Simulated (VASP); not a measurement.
Input of a VASP 6.6.1 run:

Contents of INCAR:

```
SYSTEM = Ga
PREC = Accurate
ENCUT = 500
EDIFF = 1E-6
ISMEAR = -1
SIGMA = 0.1
LREAL = .FALSE.
LASPH = .TRUE.
NELM = 120
ALGO = Normal
ISIF = 2
LWAVE = .FALSE.
LCHARG = .FALSE.
NBANDS = 20
GGA_COMPAT = .FALSE.
```

KPOINTS

```
Automatic mesh
0
G
  14 14 11
  0 0 0
```

Contents of POSCAR:

```
Ga
1.0
    1.3912633043     -3.9735441691     -0.0417982965
    1.3912633043      3.9735441691     -0.0417982965
   -0.2187919570      0.0000000000      3.3931133950
Ga
2
Direct
    0.8660623420      0.1339376580      0.2500000000
    0.1339376580      0.8660623420      0.7500000000
```

Potentials or basis: VASP PAW LDA potentials, release 64 (Ga_d).

Command:

```console
$ cat potpaw_LDA.64/Ga_d/POTCAR > POTCAR
$ mpirun -np 1 vasp_std > vasp.out
```

Estimate the pressure.

-4.1 GPa.

Predict the band gap on the k mesh.

zero (bands 13 and 14 overlap by 7.39 eV).

Forces on the atoms (eV/Å):
```
Ga   0.000  0.008  0.000
Ga   0.000 -0.008  0.000
```

Caveat: the cell stands under tension.

The LDA single point behind this (2 atoms in its input) took 6.2 min of wall time on one MPI rank of virtual AMD Turin. The host was shared with other jobs, which can slow a run.
